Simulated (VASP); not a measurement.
A run of VASP 6.6.1 is set up as follows.

The input INCAR:

```
ALGO = Fast
EDIFF = 1E-6
ENCUT = 520
GGA = PE
ISIF = 2
ISMEAR = 0
LASPH = True
LCHARG = False
LREAL = False
LWAVE = False
NBANDS = 13
NELM = 80
PREC = Accurate
SIGMA = 0.15
```

KPOINTS

```
k-points
0
Gamma
  22 22 22
```

The input POSCAR:

```
AlCo
1.0
    2.7093072889      0.0000000000      0.0000000000
    0.0000000000      2.8519024094      0.0000000000
    0.0000000000      0.0000000000      2.8519024094
Al Co
1 1
Direct
    0.0000000000      0.0000000000      0.0000000000
    0.5000000000      0.5000000000      0.5000000000
```

Potentials or basis: VASP PAW PBE potentials, release 64 (Al, Co).

Command:

```sh
$ cat potpaw_PBE.64/Al/POTCAR potpaw_PBE.64/Co/POTCAR > POTCAR
$ mpirun -np 1 vasp_std > vasp.out
```

Estimate the band gap on the k mesh.

zero (bands 6 and 7 overlap by 2.70 eV).

What does it give for the pressure?

10.3 GPa.

Stress tensor (GPa, compression positive):
```
18.15  0.00  0.00
 0.00  6.34  0.00
 0.00  0.00  6.34
```

Caveat: the cell differs from its parent crystal (strain -0.0500 x Voigt [1, 0, 0, 0, 0, 0]); the stress differs along the axes, from 6 to 18 GPa; the run has no spin polarisation. Spin polarisation is off, so any magnetic state and its effect on volume and gap are missing.

Time and hardware: a run of the PBE single point behind this (2 atoms in its input) took 2.8 min of wall time on one MPI rank of AMD EPYC 9R45 (Zen 5). The host was shared with other jobs, which can slow a run.
